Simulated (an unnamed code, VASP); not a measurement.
**SnGe2Se3: VASP beside the unnamed code**

```
CELL_PARAMETERS angstrom
-2.07405 2.07405 8.79944
2.07405 -2.07405 8.79944
2.07405 2.07405 -8.79944
ATOMIC_POSITIONS crystal
Sn 0.50000 0.50000 0.00000
Ge 0.83333 0.83333 0.00000
Ge 0.16667 0.16667 0.00000
Se 0.66667 0.66667 0.00000
Se 0.00000 0.00000 0.00000
Se 0.33333 0.33333 0.00000
```

Alike in both runs: task relaxation of cell and atoms; functional PBE; k mesh 6 × 6 × 6; occupations gaussian, width 0.1 eV; no spin polarisation.

```csv
,VASP,unnamed code
version,VASP 6.6.1,unnamed code
potentials or method,"VASP PAW PBE potentials, release 64 (Sn_d, Ge_d, Se)","scalar-relativistic, plane waves, PAW"
plane-wave cutoff (eV),600,420
valence electrons in the cell,60,90
```

|  | VASP | unnamed code | unnamed code less VASP |
| --- | --- | --- | --- |
| gap on the k mesh at the Fermi level, each at its own relaxed structure (eV) | 0.18 | 0.17 | -0.004 |
| relaxed volume (Å³/atom) | 24.54 | 24.54 | +0.007 |
| relaxed length of the cell vector where the two differ most in proportion (Å) | 9.201 | 9.199 | -0.0019 |

VASP's potentials hold 60 valence electrons a cell and the unnamed code's 90, so a difference there can come from the potentials and not from the codes.

How long it took:

|  | VASP | unnamed code |
| --- | --- | --- |
| wall time | not given | 36 s |
| run on | 1 core | 1 thread |
| processor | Intel Xeon Platinum 8488C (Sapphire Rapids) | Intel Xeon 6975P-C (Granite Rapids) |
| launch command | `mpirun -np 1 vasp_std > vasp.out` | `dft run input.yaml --threads 1 --pin off --max-ram 2560MiB --backend cpu --events-out ev --progress --plain --runs-dir out` |

Each run was timed once on a host shared with other jobs, which can slow it. The unnamed code's time covers its whole relaxation, of 5 steps. The unnamed code was a development build.
